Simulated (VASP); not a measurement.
## CdO: single point with PBEsol

Crystal: CdO.

```
Cd O
1.0
     0.00000    2.34533    2.34533
     2.34533    0.00000    2.34533
     2.34533    2.34533    0.00000
Cd O
1 1
Direct
  0.00000 0.00000 0.00000
  0.50000 0.50000 0.50000
```

```yaml
Program: VASP 6.6.1
Task: single point
Functional: PBEsol
Potentials_or_basis: VASP PAW PBE potentials, release 64 (Cd_sv_GW, O)
Cutoff: 700 eV
k_mesh: 8 × 8 × 8
Occupations: fermi-dirac, width 0.02 eV
Spin: no spin polarisation
```

```
Pressure               : -0.2 GPa
Band gap on the k mesh : zero (bands 13 and 14 overlap by 0.51 eV)
```

Levels at points of the mesh, in eV from the Fermi level:
```csv
k point,band 10,band 11,band 12,band 13,band 14,band 15,band 16,band 17
"(0.00, 0.00, 0.00)",-6.41,-1.46,-1.46,-1.46,-0.55,14.26,16.88,16.88
"(0.50, 0.00, 0.00)",-6.14,-3.88,-0.04,-0.04,4.24,7.25,11.71,11.71
"(0.50, 0.50, 0.00)",-5.68,-4.49,-2.44,-2.44,3.77,8.38,11.04,13.18
```

Wall time 22 s on 1 thread of AMD EPYC 7R13 Processor (Zen 3) (shared host), peak memory 0.16 GiB.

Caveat: semilocal functionals underestimate gaps, and a narrow one can read as zero; the PAW data sets were made with another functional, which shifts forces and pressure a little.
